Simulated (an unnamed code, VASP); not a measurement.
Be7S in VASP and in the unnamed code

File INCAR:

```
  PREC = Accurate
  ENCUT = 600
  EDIFF = 1E-6
  ISMEAR = 0
  SIGMA = 0.1
  LREAL = F
  LASPH = T
  NELM = 80
  ALGO = Normal
  ISIF = 3
  LWAVE = F
  LCHARG = F
  GGA = PE
  IBRION = 2
  NSW = 100
  EDIFFG = -0.01
```

KPOINTS

```
Automatic mesh
0
Gamma
  6 10 10
```

The input POSCAR:

```
Be7S
1.0
    6.7356639203      0.0000000000      0.0000000000
    0.0000000000      2.1929568382      2.6526958661
    0.0000000000     -2.1929568382      2.6526958661
Be S
7 1
Direct
    0.5000000000      0.7640507343      0.7640507343
    0.5000000000      0.2199426578      0.2199426578
    0.7003480504      0.7328276284      0.2513402377
    0.2996519496      0.7328276284      0.2513402377
    0.2996519496      0.2513402377      0.7328276284
    0.7003480504      0.2513402377      0.7328276284
    0.0000000000      0.5760255290      0.5760255290
    0.0000000000      0.9715909221      0.9715909221
```

Input for the unnamed code:

```yaml
crystal:
  lattice:
    - [6.7356639203, 0.0, 0.0]
    - [0.0, 2.1929568382, 2.6526958661]
    - [0.0, -2.1929568382, 2.6526958661]
  atoms:
    - { symbol: Be, position: [0.5, 0.7640507343, 0.7640507343] }
    - { symbol: Be, position: [0.5, 0.2199426578, 0.2199426578] }
    - { symbol: Be, position: [0.7003480504, 0.7328276284, 0.2513402377] }
    - { symbol: Be, position: [0.2996519496, 0.7328276284, 0.2513402377] }
    - { symbol: Be, position: [0.2996519496, 0.2513402377, 0.7328276284] }
    - { symbol: Be, position: [0.7003480504, 0.2513402377, 0.7328276284] }
    - { symbol: Be, position: [0.0, 0.576025529, 0.576025529] }
    - { symbol: S, position: [0.0, 0.9715909221, 0.9715909221] }
basis:
  ecutwfc: 420
kpoints:
  mp_grid: { grid: [6, 10, 10] }
hamiltonian:
  xc: pbe
scf:
  occupations: { method: gaussian, width: 0.1 }
output:
  forces: true
  stress: true
  eigenvalues: true
relax:
  adjacent_minimum: "off"
  f_tol: 0.01
  max_steps: 80
  cell: { stress_tol: 0.05 }
```

Change from the starting cell: the structure that the rattled cell fell into.

Alike in both runs: task relaxation of cell and atoms; functional PBE; k mesh 6 × 10 × 10; occupations gaussian, width 0.1 eV; no spin polarisation.

```csv
,VASP,unnamed code
version,VASP 6.6.1,unnamed code
potentials or method,"VASP PAW PBE potentials, release 64 (Be, S)","scalar-relativistic, plane waves, PAW"
plane-wave cutoff (eV),600,420
valence electrons in the cell,20,20
```

|  | VASP | unnamed code | unnamed code less VASP |
| --- | --- | --- | --- |
| gap on the k mesh at the Fermi level, each at its own relaxed structure (eV) | none | none | - |
| relaxed volume (Å³/atom) | 9.83 | 9.82 | -0.008 |
| relaxed length of the cell vector where the two differ most in proportion (Å) | 6.787 | 6.785 | -0.0021 |

A gap of «none» marks a metal or a gap that the smearing closes.

Time and hardware:

|  | VASP | unnamed code |
| --- | --- | --- |
| wall time | not given | 100 s |
| run on | 1 core | 1 thread |
| processor | AMD EPYC 9R45 (Zen 5) | AMD EPYC 7R43 (Zen 3) |
| launch command | `mpirun -np 1 vasp_std > vasp.out` | `dft run input.yaml --threads 1 --pin off --max-ram 2560MiB --backend cpu --events-out ev --progress --plain --runs-dir out` |

Each run was timed once on a shared host, so it is rough. The unnamed code's time covers its whole relaxation, of 5 steps. The unnamed code was a development build. These times show the scale of the cost.
